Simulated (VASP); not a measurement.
Wanted: the native input for a VASP 6.6.1 run.

```
Task                   : relaxation of the atoms
Functional             : PBE
Dispersion             : D3(BJ)
Potentials or basis    : VASP PAW PBE potentials, release 64 (Mg, Cu)
Cutoff                 : 520 eV
k mesh                 : 3 × 2 × 3
Occupations            : fermi-dirac, width 0.05 eV
Spin                   : no spin polarisation
Dipole correction      : no
Further INCAR settings : ALGO = Normal; EDIFF = 1e-07; IBRION = 2; EDIFFG = -0.03; NSW = 80
```

The structure of Mg12Cu (a cell with a defect) lies in POSCAR:

```
Mg12Cu
1.0
    6.4200000000      0.0000000000      0.0000000000
   -4.8150000000      8.3398250000      0.0000000000
    0.0000000000      0.0000000000      5.2130400000
Mg Cu
12 1
Direct
    0.0000000000      0.0000000000      0.0000000000
    0.1666666600      0.2222222100      0.5000000000
   -0.0000000100      0.3333333200      0.0000000000
    0.1666666500      0.5555555300      0.5000000000
   -0.0000000200      0.6666666400      0.0000000000
    0.1666666400      0.8888888500      0.5000000000
    0.5000000000      0.0000000000      0.0000000000
    0.6666666600      0.2222222100      0.5000000000
    0.4999999900      0.3333333200      0.0000000000
    0.6666666500      0.5555555300      0.5000000000
    0.4999999800      0.6666666400      0.0000000000
    0.6666666400      0.8888888500      0.5000000000
    0.0023316300      0.3369707600      0.3735004900
```

One way to write it, as run:

INCAR

```
SYSTEM = Mg12Cu
ALGO = Normal ; EDIFF = 1E-7
EDIFFG = -0.03 ; ENCUT = 520
GGA = PE ; IBRION = 2
ISIF = 2 ; ISMEAR = -1
IVDW = 12 ; LASPH = .True.
LCHARG = .False. ; LREAL = .False.
LWAVE = .False. ; NELM = 100
NSW = 80 ; PREC = Accurate
SIGMA = 0.05
```

KPOINTS

```
k-points
0
Gamma
  3 2 3
  0 0 0
```

Potentials or basis: VASP PAW PBE potentials, release 64 (Mg, Cu).

Launch:

```bash
$ cat potpaw_PBE.64/Mg/POTCAR potpaw_PBE.64/Cu/POTCAR > POTCAR
$ mpirun -np 1 vasp_std > vasp.out
```

It gave:

- Energy gained by relaxing: 383.1 meV/atom
- Ionic steps: 49
- Pressure after relaxing: -0.3 GPa
- Largest force after relaxing: 0.027 eV/Å
- Band gap on the k mesh: zero (an odd number of electrons rules out a gap without spin polarisation)
- Dispersion energy per atom: -0.305 eV

Caveat: the k points lie up to 0.40 Å⁻¹ apart, too coarse for converged energies and pressures of a metal.

Wall time 71 min on 1 thread of Intel Xeon 8259CL (shared host), peak memory 0.39 GiB.
